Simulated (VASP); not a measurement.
Write the native input for VASP 6.6.1 that does the following.

| Quantity | Value |
| --- | --- |
| Task | single point |
| Functional | PBE |
| Potentials or basis | VASP PAW PBE potentials, release 64 (Ra_sv, F) |
| Cutoff | 600 eV |
| k mesh | 7 × 7 × 7 |
| Occupations | tetrahedron |
| Spin | non-collinear spin, zero start, spin-orbit coupling |
| Starting moments | [[0.0, 0.0, 0.0], [0.0, 0.0, 0.0], [0.0, 0.0, 0.0]] μB |
| Dipole correction | no |
| Further INCAR settings | ALGO = Normal; EDIFF = 1e-06; NBANDS = 37 |

The structure of RaF2 lies in POSCAR:

```
RaF2
1.0
    0.0000000000      3.1840000000      3.1840000000
    3.1840000000      0.0000000000      3.1840000000
    3.1840000000      3.1840000000      0.0000000000
Ra F
1 2
Direct
    0.0000000000      0.0000000000      0.0000000000
    0.7500000000      0.7500000000      0.7500000000
    0.2500000000      0.2500000000      0.2500000000
```

These files were run (other wordings do the same):

INCAR

```
SYSTEM = RaF2
  ALGO = Normal
  EDIFF = 1E-6
  ENCUT = 600
  GGA = PE
  GGA_COMPAT = .False.
  ISIF = 2
  ISMEAR = -5
  LASPH = .True.
  LCHARG = .False.
  LORBIT = 11
  LORBMOM = .True.
  LREAL = .False.
  LSORBIT = .True.
  LWAVE = .False.
  MAGMOM = 0 0 0 0 0 0 0 0 0
  NBANDS = 37
  NELM = 200
  PREC = Accurate
  SIGMA = 0.1
```

KPOINTS

```
k-points
0
Gamma
  7 7 7
  0 0 0
```

Potentials or basis: VASP PAW PBE potentials, release 64 (Ra_sv, F).

Run with:

```sh
$ cat potpaw_PBE.64/Ra_sv/POTCAR potpaw_PBE.64/F/POTCAR > POTCAR
$ mpirun -np 1 vasp_ncl > vasp.out
```

Results of the run:

```yaml
Pressure: 1.7 GPa
Net_moment: 0.00 μB per cell
Valence_electrons_inside_the_program's_atomic_spheres: Ra 7.69; F 6.09
```

Wall time 4.6 min on 1 thread of Intel Xeon 8259CL, on a shared host, peak memory 0.42 GiB.
